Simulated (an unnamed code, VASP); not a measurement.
OsPtC4N4 in VASP and in the unnamed code

```
Os Pt C N
1.0
     5.91338    0.00000    0.00000
     0.00000    5.91338    0.00000
     0.00000    0.00000    5.91338
Os Pt C N
1 1 4 4
Cartesian
  0.0000 0.0000 0.0000
  2.9567 2.9567 2.9567
  1.1061 1.1061 1.1061
  1.1061 4.8072 4.8072
  4.8072 1.1061 4.8072
  4.8072 4.8072 1.1061
  1.7928 1.7928 1.7928
  1.7928 4.1206 4.1206
  4.1206 1.7928 4.1206
  4.1206 4.1206 1.7928
```

Alike in both runs: functional PBE; k mesh 6 × 6 × 6; occupations gaussian, width 0.01 eV; no spin polarisation.

The unnamed code relaxed the structure, and its values are those at the end. VASP's run is a single point on that final structure, the one shown.

|  | VASP | unnamed code |
| --- | --- | --- |
| version | VASP 6.6.1 | unnamed code |
| potentials or method | VASP PAW PBE potentials, release 64 (Os_sv_GW, Pt_sv_GW, C, N) | scalar-relativistic, plane waves, PAW |
| plane-wave cutoff (eV) | 700 | 420 |
| valence electrons in the cell | 70 | 70 |

```csv
,VASP,unnamed code,unnamed code less VASP
gap on the k mesh at the Fermi level (eV),0.23,0.23,-0.001
least direct gap on the mesh (eV),0.44,0.44,+0.001
pressure (GPa),0.1,0.0,-0.07
rms of the force components (eV/Å),0.138,0.006,-0.1313
```

One of these differences is far larger than is usual between the two programs; its cause wasn't traced.

Neither program's run includes spin-orbit coupling. Noted on VASP's run: the standard files for N, O and F lose accuracy on very short bonds.

How long it took:

- unnamed code: 13 s of wall time on 1 thread of an AMD EPYC 9R45 (Zen 5), started by `dft run input.yaml --threads 1 --pin off --max-ram 2560MiB --backend cpu --events-out ev --progress --plain --runs-dir out`.

Each run was timed once on a host shared with other jobs, which can slow it. The unnamed code's time covers its whole relaxation, of 2 steps. The unnamed code was a development build.
